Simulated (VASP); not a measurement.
Input of a VASP 6.6.1 run:

Contents of INCAR:

```
  ALGO = Normal
  EDIFF = 1E-8
  ENCUT = 520
  GGA = PE
  ISIF = 2
  ISMEAR = -1
  ISPIN = 2
  LASPH = True
  LCHARG = False
  LEFG = True
  LMAXMIX = 4
  LORBIT = 11
  LREAL = False
  LWAVE = False
  MAGMOM = 1.5 1.5
  NBANDS = 24
  NELM = 150
  PREC = Accurate
  SIGMA = 0.08
```

File KPOINTS:

```
k-points
0
Gamma
  10 10 10
```

The input POSCAR:

```
V
1.0
    0.0000000000      2.7560689890      2.7560689890
    2.7560689890      0.0000000000      2.7560689890
    2.7560689890      2.7560689890      0.0000000000
V
2
Direct
    0.0000000000      0.0000000000      0.0000000000
    0.2500000000      0.2500000000      0.2500000000
```

Potentials or basis: VASP PAW PBE potentials, release 64 (V_sv).

Run with:

```bash
$ cat potpaw_PBE.64/V_sv/POTCAR > POTCAR
$ mpirun -np 1 vasp_std > vasp.out
```

Task: What does it give for the site moments?

Result: V +1.71 μB.

Task: Predict the pressure.

Result: -1.2 GPa.

The VASP run behind this (2 atoms in its input) took 2.7 min of wall time on one MPI rank of AMD EPYC (Zen 3). The host was shared, so the time is rough.
